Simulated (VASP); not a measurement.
Set up this calculation in VASP 6.6.1, as the native input.

* Task: single point
* Functional: PBEsol
* Potentials or basis: VASP PAW PBE potentials, release 64 (Cu_sv_GW, O)
* Cutoff: 820 eV
* k mesh: 7 × 7 × 7
* Occupations: fermi-dirac, width 0.05 eV
* Spin: no spin polarisation
* Dipole correction: no
* Further INCAR settings: ALGO = Normal; EDIFF = 1e-06; NBANDS = 46

The structure of CuO lies in POSCAR:

```
CuO
1.0
    4.1077829155      0.0000000000      0.0000000000
    0.0000000000      4.1077829155      0.0000000000
    0.0000000000      0.0000000000      3.8400560846
Cu O
3 3
Direct
    0.5000000000      0.0000000000      0.5000000000
    0.0000000000      0.5000000000      0.5000000000
    0.0000000000      0.0000000000      0.0000000000
    0.0000000000      0.0000000000      0.5000000000
    0.5000000000      0.0000000000      0.0000000000
    0.0000000000      0.5000000000      0.0000000000
```

These files were run (other wordings do the same):

INCAR

```
  PREC = Accurate
  ENCUT = 820
  EDIFF = 1E-6
  ISMEAR = -1
  SIGMA = 0.05
  LREAL = F
  LASPH = T
  NELM = 120
  ALGO = Normal
  ISIF = 2
  LWAVE = F
  LCHARG = F
  GGA = PS
  NBANDS = 46
  GGA_COMPAT = F
```

KPOINTS

```
Automatic mesh
0
Gamma
  7 7 7
```

Potentials or basis: VASP PAW PBE potentials, release 64 (Cu_sv_GW, O).

Launch:

```bash
$ cat potpaw_PBE.64/Cu_sv_GW/POTCAR potpaw_PBE.64/O/POTCAR > POTCAR
$ mpirun -np 1 vasp_std > vasp.out
```

Results of the run:

* Pressure: -0.6 GPa
* Band gap on the k mesh: zero (an odd number of electrons rules out a gap without spin polarisation)

Caveat: the PAW data sets were made with another functional, which shifts forces and pressure a little; an odd number of electrons without spin polarisation forces a metal; a magnetic or distorted state may lie lower; semilocal functionals often make such compounds metallic where correlation or magnetic order opens a gap, which also shifts bond lengths.

Run time: 2.4 min on 1 thread of Intel(R) Xeon(R) 6975P-C (Granite Rapids) (shared host), peak memory 0.36 GiB.
